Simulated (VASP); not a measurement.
Crystal: Ga2O3.

```
CELL_PARAMETERS angstrom
6.10700 -1.51855 0.00000
6.10700 1.51855 0.00000
-1.38599 0.00000 5.63001
ATOMIC_POSITIONS crystal
Ga 0.09118 0.09118 0.79531
Ga 0.90882 0.90882 0.20469
Ga 0.65951 0.65951 0.31274
Ga 0.34049 0.34049 0.68726
O 0.16895 0.16895 0.10843
O 0.83105 0.83105 0.89157
O 0.17220 0.17220 0.56031
O 0.82780 0.82780 0.43969
O 0.49671 0.49671 0.25370
O 0.50329 0.50329 0.74630
```

Base run:

- Program: VASP 6.6.1
- Functional: r2SCAN
- Potentials or basis: VASP PAW PBE potentials, release 64 (Ga_d, O)
- Cutoff: 520 eV
- k mesh: 10 × 10 × 6
- Occupations: fermi-dirac, width 0.02 eV
- Spin: no spin polarisation

Its results: band gap on the k mesh 3.02 eV (least direct gap 3.05 eV); pressure 1.9 GPa; largest force 0.175 eV/Å.

Problem. The run is repeated on the same cell with these changes: functional from r2SCAN to PBEsol. What comes out?

Solution. Band gap on the k mesh 2.28 eV (least direct gap 2.31 eV); pressure 1.7 GPa; largest force 0.108 eV/Å.

Caveats: the PAW data sets were made with another functional, which shifts forces and pressure a little.

A k mesh can miss the band edges.

Run times: of two timed runs behind this (inputs of 10 atoms), the shorter took 5.2 min of wall time and the longer 22 min, on 4 MPI ranks of AMD EPYC 9R45 (Zen 5) or Intel Xeon 6975P-C (Granite Rapids). Launch command: `mpirun -np 4 vasp_std > vasp.out`. The hosts were shared, so the times are rough.
